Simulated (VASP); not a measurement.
# KFeAs2 (I-4m2) in VASP: single point with PBE

Aim: the single point of KFeAs2 with PBE.

Everything below comes from runs of VASP 6.6.1. Logs are shortened: lines on timing, memory, paths and dates and some standing lists are left out, and cuts for length are marked.

**1. The cell of the first run**

It takes space group I-4m2 (No. 119, tetragonal). The conventional cell has a = 3.961 Å, b = 3.961 Å, c = 12.766 Å, α = 90.00°, β = 90.00°, γ = 90.00°. Within 3.0 Å of As (site symmetry 2mm) lie 2 Fe at 2.23 Å. Fe (site symmetry -4m2) has 4 As at 2.23 Å within 3.0 Å. K (site symmetry -4m2) has 10 As at 3.54 to 4.22 Å and 4 Fe at 3.76 Å and 4 K at 3.96 Å within 4.6 Å.

**2. Single point, PBE**

The input, INCAR:

```
SYSTEM = KFeAs2
ALGO = Normal
EDIFF = 1E-6
ENCUT = 520
GGA = PE
ISIF = 2
ISMEAR = -1
LASPH = .TRUE.
LCHARG = .FALSE.
LREAL = .FALSE.
LWAVE = .FALSE.
NBANDS = 22
NELM = 80
PREC = Accurate
SIGMA = 0.05
```

The input, KPOINTS:

```
k-points
0
G
  9 9 9
  0 0 0
```

The input, POSCAR:

```
KFeAs2
1.0
   -1.9803680000      1.9803680000      6.3830190000
    1.9803680000     -1.9803680000      6.3830190000
    1.9803680000      1.9803680000     -6.3830190000
As Fe K
2 1 1
Direct
    0.3307380000      0.3307380000      0.0000000000
    0.6692620000      0.6692620000      0.0000000000
    0.2500000000      0.7500000000      0.5000000000
    0.0000000000      0.0000000000      0.0000000000
```

Potentials or basis: VASP PAW PBE potentials, release 64 (As, Fe, K_sv).

The run is started by

```
$ cat potpaw_PBE.64/As/POTCAR potpaw_PBE.64/Fe/POTCAR potpaw_PBE.64/K_sv/POTCAR > POTCAR
$ mpirun -np 1 vasp_std > vasp.out
```

OUTCAR:

```text
SYSTEM = KFeAs2
   EDIFF = 1E-6
   ENCUT = 520
   GGA = PE
   ISIF = 2
   ISMEAR = -1
   LASPH = .TRUE.
   LREAL = .FALSE.
   NELM = 80
   PREC = Accurate

 ion  position               nearest neighbor table
   1  0.331  0.331  0.000-   3 2.23   3 2.23
   2  0.669  0.669  0.000-   3 2.23   3 2.23
   3  0.250  0.750  0.500-   1 2.23   2 2.23   1 2.23   2 2.23
   4  0.000  0.000  0.000-

  LATTYP: Found a body centered tetragonal cell.
 ALAT       =     3.9607360000
 C/A-ratio  =     3.2231479200

  Lattice vectors:

 A1 = (  -1.9803680000,   1.9803680000,   6.3830190000)
 A2 = (   1.9803680000,  -1.9803680000,   6.3830190000)
 A3 = (   1.9803680000,   1.9803680000,  -6.3830190000)

Analysis of symmetry for initial positions (statically):
=====================================================================
 Subroutine PRICEL returns:
 Original cell was already a primitive cell.

 Routine SETGRP: Setting up the symmetry group for a
 body centered tetragonal supercell.

 Subroutine GETGRP returns: Found  8 space group operations
 (whereof  8 operations were pure point group operations)
 out of a pool of 16 trial point group operations.

The static configuration has the point symmetry D_2d.

Analysis of symmetry for dynamics (positions and initial velocities):
=====================================================================
 Subroutine PRICEL returns:
 Original cell was already a primitive cell.

 Routine SETGRP: Setting up the symmetry group for a
 body centered tetragonal supercell.

 Subroutine GETGRP returns: Found  8 space group operations
 (whereof  8 operations were pure point group operations)
 out of a pool of 16 trial point group operations.

The dynamic configuration has the point symmetry D_2d.

 Subroutine INISYM returns: Found  8 space group operations
 (whereof  8 operations are pure point group operations),
 and found     1 'primitive' translations

----------------------------------------------------------------------------------------

                                     Primitive cell

  volume of cell :     100.1332

  direct lattice vectors                    reciprocal lattice vectors
    -1.980368000  1.980368000  6.383019000     0.000000000  0.252478327  0.078332839
     1.980368000 -1.980368000  6.383019000     0.252478327  0.000000000  0.078332839
     1.980368000  1.980368000 -6.383019000     0.252478327  0.252478327  0.000000000

  length of vectors
     6.970412211  6.970412211  6.970412211     0.264350789  0.264350789  0.357058275

  position of ions in fractional coordinates (direct lattice)
     0.330738000  0.330738000  0.000000000
     0.669262000  0.669262000  0.000000000
     0.250000000  0.750000000  0.500000000
     0.000000000  0.000000000  0.000000000

  ion indices of the primitive-cell ions
   primitive index   ion index
                 1           1
                 2           2
                 3           3
                 4           4

----------------------------------------------------------------------------------------

 KPOINTS: k-points

Automatic generation of k-mesh.
 Grid dimensions read from file:
 generate k-points for:    9    9    9

 Generating k-lattice:

  Cartesian coordinates                     Fractional coordinates (reciprocal lattice)
     0.000000000  0.028053147  0.008703649     0.111111111  0.000000000 -0.000000000
     0.028053147  0.000000000  0.008703649     0.000000000  0.111111111 -0.000000000
     0.028053147  0.028053147  0.000000000     0.000000000  0.000000000  0.111111111

  Length of vectors
     0.029372310  0.029372310  0.039673142

  Shift w.r.t. Gamma in fractional coordinates (k-lattice)
     0.000000000  0.000000000  0.000000000

 Subroutine IBZKPT returns following result:
 ===========================================

 Found     75 irreducible k-points:

 Following reciprocal coordinates:
            Coordinates               Weight
  0.000000  0.000000  0.000000      1.000000
  0.111111 -0.000000  0.000000      8.000000
  0.222222 -0.000000  0.000000      8.000000
  0.333333 -0.000000  0.000000      8.000000
  0.444444 -0.000000  0.000000      8.000000
  0.111111  0.111111  0.000000      8.000000
[... 16 lines left out ...]
 -0.333333  0.333333  0.000000      4.000000
  0.444444  0.444444  0.000000      8.000000
 [... further k-points ...]
   k-points           NKPTS =     75   k-points in BZ     NKDIM =     75   number of bands    NBANDS=     22
   number of dos      NEDOS =    301   number of ions     NIONS =      4
   total plane-waves  NPLWV = 157464
   dimension x,y,z NGX =    54 NGY =   54 NGZ =   54
   dimension x,y,z NGXF=   108 NGYF=  108 NGZF=  108
   ions per type =               2   1   1
   NGX,Y,Z   is equivalent  to a cutoff of  12.88, 12.88, 12.88 a.u.
   NGXF,Y,Z  is equivalent  to a cutoff of  25.76, 25.76, 25.76 a.u.
 SYSTEM =  KFeAs2
   PREC   = accura    normal or accurate (medium, high low for compatibility)
   ISTART =      0    job   : 0-new  1-cont  2-samecut
   ICHARG =      2    charge: 1-file 2-atom 10-const
   ISPIN  =      1    spin polarized calculation?
   LNONCOLLINEAR =      F non collinear calculations
   LSORBIT =      F    spin-orbit coupling
   LASPH  =      T    aspherical Exc in radial PAW
   ENCUT  =  520.0 eV  38.22 Ry    6.18 a.u.  12.96 12.96 12.96*2*pi/ulx,y,z
   NELM   =     80;   NELMIN=  2; NELMDL= -5     # of ELM steps
   EDIFF  = 0.1E-05   stopping-criterion for ELM
   LREAL  =      F    real-space projection
   EDIFFG = 0.1E-04   stopping-criterion for IOM
   NSW    =      0    number of steps for IOM
   IBRION =     -1    ionic relax: 0-MD 1-quasi-New 2-CG
   NFREE  =      0    steps in history (QN), initial steepest desc. (CG)
   ISIF   =      2    stress and relaxation
   ISYM   =      2    0-nonsym 1-usesym 2-fastsym
   POTIM  = 0.5000    time-step for ionic-motion
   TEBEG  =    0.0;   TEEND  =   0.0 temperature during run
   PSTRESS=    0.0 pullay stress
   NELECT =      27.0000    total number of electrons
   NUPDOWN=      -1.0000    fix difference up-down
   EMIN   =  10.00;   EMAX   =-10.00  energy-range for DOS
   EFERMI =   0.00;   METHOD = LEGACY
   ISMEAR =    -1;   SIGMA  =   0.05  broadening in eV -4-tet -1-fermi 0-gaus
   EFERMI_NEDOS =   21; number of points for ismear=-14 and -15
   IALGO  =     38    algorithm
   IMIX   =      4    mixing-type and parameters
     AMIX     =   0.40;   BMIX     =  1.00
     AMIX_MAG =   1.60;   BMIX_MAG =  1.00
  volume/ion in A,a.u.               =      25.03       168.93
  Fermi-wavevector in a.u.,A,eV,Ry     =   1.057637  1.998645 15.219433  1.118597
  Thomas-Fermi vector in A             =   2.192917
   LORBIT       =      0    0 simple, 1 ext, 2 COOP (PROOUT), +10 PAW based schemes
   GGA     = PE    functional components
   LHFCALC =     F    Hartree Fock is set to
   AEXX    =    0.0000 exact exchange contribution
   IVDW    =     0    specifies the selected vdW correction
   LEPSILON=     F    determine dielectric tensor
   LRPA    =     F    only Hartree local field effects (RPA)
 non-spin polarized calculation
  energy-cutoff  :      520.00
  volume of cell :      100.13
 maximum number of plane-waves:      2735
 NGX is ok and might be reduce to    54
   NGX = 25   NGY = 25   NGZ = 25

 number of electron      27.0000000 magnetization

 Free energy of the ion-electron system (eV)
  ---------------------------------------------------
  ext. energy  EPLUGINS =         0.00000000
  ---------------------------------------------------
  free energy    TOTEN  =       -18.93731974 eV

  energy without entropy =      -18.90521989  energy(sigma->0) =      -18.92126982

 E-fermi :   2.4635     XC(G=0):  -8.9446

 val. band max:        2.4489118572   @ k =  -0.3333  -0.4444   0.1111
 cond. band min:       2.4719003921   @ k =  -0.4444  -0.4444   0.1111
 fundamental gap:      0.0229885349
 Fermi energy:         2.4635153217

 k-point     1 :       0.0000    0.0000    0.0000
  band No.  band energies     occupation
      1     -28.1080      2.00000
      2     -11.6156      2.00000
      3     -11.5586      2.00000
      4     -11.5586      2.00000
      5      -9.1718      2.00000
      6      -7.3325      2.00000
[... 14 lines left out ...]
     21       8.0965      0.00000
     22       8.4866      0.00000

 k-point     2 :       0.1111   -0.0000    0.0000
  band No.  band energies     occupation
      1     -28.1064      2.00000
      2     -11.6103      2.00000
      3     -11.5871      2.00000
      4     -11.5562      2.00000
      5      -9.0833      2.00000
      6      -7.3504      2.00000
[... 14 lines left out ...]
     21       8.4072      0.00000
     22       8.8035      0.00000

 k-point     3 :       0.2222   -0.0000    0.0000
  band No.  band energies     occupation
      1     -28.1026      2.00000
      2     -11.6573      2.00000
      3     -11.5960      2.00000
      4     -11.5502      2.00000
      5      -8.8390      2.00000
      6      -7.4118      2.00000
[... 14 lines left out ...]
     21       8.9320      0.00000
     22       9.8094      0.00000

 k-point     4 :       0.3333   -0.0000    0.0000
  band No.  band energies     occupation
      1     -28.0982      2.00000
      2     -11.7331      2.00000
      3     -11.5788      2.00000
      4     -11.5434      2.00000
      5      -8.4948      2.00000
      6      -7.5393      2.00000
[... 14 lines left out ...]
     21       9.2369      0.00000
     22       9.2720      0.00000

 k-point     5 :       0.4444   -0.0000    0.0000
  band No.  band energies     occupation
      1     -28.0953      2.00000
      2     -11.7808      2.00000
      3     -11.5669      2.00000
      4     -11.5390      2.00000
      5      -8.1381      2.00000
      6      -7.7489      2.00000
[... 14 lines left out ...]
     21       8.8139      0.00000
     22       9.1664      0.00000

 k-point     6 :       0.1111    0.1111    0.0000
  band No.  band energies     occupation
      1     -28.1049      2.00000
      2     -11.6071      2.00000
      3     -11.5890      2.00000
      4     -11.5786      2.00000
      5      -8.9906      2.00000
      6      -7.3710      2.00000
[... 14 lines left out ...]
     21       8.7747      0.00000
     22       8.9995      0.00000

 k-point     7 :       0.2222    0.1111    0.0000
  band No.  band energies     occupation
      1     -28.1011      2.00000
      2     -11.6532      2.00000
      3     -11.5933      2.00000
      4     -11.5753      2.00000
      5      -8.7521      2.00000
      6      -7.4199      2.00000
[... 324 lines left out ...]
      6      -7.4830      2.00000
[... 14 lines left out ...]
     21       8.9121      0.00000
     22       9.5330      0.00000

 k-point    21 :       0.4444    0.3333    0.0000
  band No.  band energies     occupation
      1     -28.0860      2.00000
      2     -11.7372      2.00000
      3     -11.6831      2.00000
      4     -11.5440      2.00000
      5      -7.7100      2.00000
      6      -7.5565      2.00000
[... 14 lines left out ...]
     21       8.8719      0.00000
     22       9.4032      0.00000

 k-point    22 :      -0.4444    0.3333    0.0000
  band No.  band energies     occupation
      1     -28.0860      2.00000
      2     -11.7376      2.00000
      3     -11.6831      2.00000
      4     -11.5428      2.00000
      5      -7.7574      2.00000
      6      -7.5056      2.00000
[... 14 lines left out ...]
     21       8.7460      0.00000
     22       9.2820      0.00000

 k-point    23 :      -0.3333    0.3333    0.0000
  band No.  band energies     occupation
      1     -28.0887      2.00000
      2     -11.7036      2.00000
      3     -11.6858      2.00000
      4     -11.5498      2.00000
      5      -8.0121      2.00000
      6      -7.4369      2.00000
[... 14 lines left out ...]
     21       8.7483      0.00000
     22       8.9932      0.00000

 k-point    24 :       0.4444    0.4444    0.0000
  band No.  band energies     occupation
      1     -28.0832      2.00000
      2     -11.7251      2.00000
      3     -11.7237      2.00000
      4     -11.5367      2.00000
      5      -7.5437      2.00000
      6      -7.5153      2.00000
[... 14 lines left out ...]
     21       8.8313      0.00000
     22       9.4435      0.00000

 [... further k-points ...]

------------------------ aborting loop because EDIFF is reached ----------------------------------------

  FORCE on cell =-STRESS in cart. coord.  units (eV):
  Direction    XX          YY          ZZ          XY          YZ          ZX
  --------------------------------------------------------------------------------------
  -------------------------------------------------------------------------------------
  Total       -0.0456647     -0.0456647      0.0065973      0.0000000      0.0000000      0.0000000
  in kB       -0.7306566     -0.7306566      0.1055591      0.0000000      0.0000000      0.0000000
  external PRESSURE =      -0.4519180 kB  Pullay stress =       0.0000000 kB

 VOLUME and BASIS-vectors are now :
 -----------------------------------------------------------------------------
  energy-cutoff  :      520.00
  volume of cell :      100.13
      direct lattice vectors                 reciprocal lattice vectors
    -1.980368000  1.980368000  6.383019000     0.000000000  0.252478327  0.078332839
     1.980368000 -1.980368000  6.383019000     0.252478327  0.000000000  0.078332839
     1.980368000  1.980368000 -6.383019000     0.252478327  0.252478327  0.000000000

 POSITION                                       TOTAL-FORCE (eV/Angst)
 -----------------------------------------------------------------------------------
      0.00000      0.00000      4.22221         0.000000      0.000000      0.076337
      0.00000      0.00000      8.54382         0.000000      0.000000     -0.076337
      1.98037      0.00000      3.19151        -0.000000     -0.000000      0.000000
      0.00000      0.00000      0.00000        -0.000000     -0.000000     -0.000000
 -----------------------------------------------------------------------------------
    total drift:                               -0.000000      0.000000      0.000000

  FREE ENERGIE OF THE ION-ELECTRON SYSTEM (eV)
  ---------------------------------------------------
  free  energy   TOTEN  =       -18.9373197438 eV

  energy  without entropy=      -18.9052198894  energy(sigma->0) =      -18.92126982
```

Wall time 8.5 min (1 thread of Intel Xeon Platinum 8375C at 2.90GHz (Ice Lake), shared host); peak memory 0.51 GiB.

Results:

| Property | Result |
| --- | --- |
| Free energy | -18.9373 eV |
| Pressure | 0.0 GPa |
| Largest force | 0.076 eV/Å |
| Band gap on the k mesh | zero (an odd number of electrons rules out a gap without spin polarisation) |

Forces in eV/Å, atoms in the order of the input:
```
As   0.000  0.000  0.076
As   0.000  0.000 -0.076
Fe   0.000  0.000  0.000
K    0.000  0.000  0.000
```

Stress tensor (GPa, compression positive):
```
-0.07  0.00  0.00
 0.00 -0.07  0.00
 0.00  0.00  0.01
```

Levels at points of the mesh, in eV from the Fermi level:
```
           k point  band 10  band 11  band 12  band 13  band 14  band 15  band 16  band 17
(0.00, 0.00, 0.00)    -2.67    -1.12    -0.79    -0.79    -0.16     2.82     2.82     2.88
```

Caveat: the run has no spin polarisation. Spin polarisation is off, so any magnetic state and its effect on volume and gap are missing.
